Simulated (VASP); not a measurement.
Input of a VASP 6.6.1 run:

The input INCAR:

```
ALGO = Fast
EDIFF = 1E-8
ENCUT = 600
GGA = PS
IBRION = 6
ISIF = 3
ISMEAR = -1
ISPIN = 2
LASPH = T
LCHARG = T
LMAXMIX = 4
LORBIT = 11
LREAL = F
LWAVE = F
MAGMOM = 1 0
NELM = 150
NFREE = 2
NSW = 1
POTIM = 0.015
PREC = Accurate
SIGMA = 0.05
```

Contents of KPOINTS:

```
k-points
0
Gamma
  7 7 7
```

File POSCAR:

```
AlNi
1.0
    2.8810000000      0.0000000000      0.0000000000
    0.0000000000      2.8810000000      0.0000000000
    0.0000000000      0.0000000000      2.8810000000
Ni Al
1 1
Direct
    0.5000000000      0.5000000000      0.5000000000
    0.0000000000      0.0000000000      0.0000000000
```

Potentials or basis: VASP PAW PBE potentials, release 64 (Ni, Al).

Run with:

```console
$ cat potpaw_PBE.64/Ni/POTCAR potpaw_PBE.64/Al/POTCAR > POTCAR
$ mpirun -np 1 vasp_std > vasp.out
```

(1) Predict the elastic constants C11, C12, C44.

(2) Estimate the Voigt bulk modulus.

(3) Estimate the highest phonon frequency at Γ, LO-TO splitting left out.

(4) Estimate the net moment.

Answers

(1) 228, 125, 103 GPa.

(2) 159 GPa.

(3) 291 cm⁻¹.

(4) 0.00 μB per cell.

Pressure term: the cell is under a tension of 3.2 GPa (a pressure of −3.2 GPa), the mean of the first three numbers on the first "in kB" line of OUTCAR. With IBRION = 6, VASP's tables follow a convention in which the nine constants of the upper-left block (C11, C12, …, C33) lack the cell's pressure, while stability, moduli and sound speeds follow from the slopes of stress against strain, which include it. So 3.2 GPa was taken from those nine, and the others, such as C44, are unchanged. That makes C11 228 GPa in place of 231, and the Voigt bulk modulus 159 GPa in place of 162.

Caveat: the cell is under stress, which shifts elastic constants; the PAW data sets were made with another functional, which shifts forces and pressure a little.

Timing: the PBEsol elastic-constant run behind this (2 atoms in its input) took 3.4 min of wall time on one MPI rank of Intel Xeon 6975P-C (Granite Rapids). The host was shared with other jobs, which can slow a run.
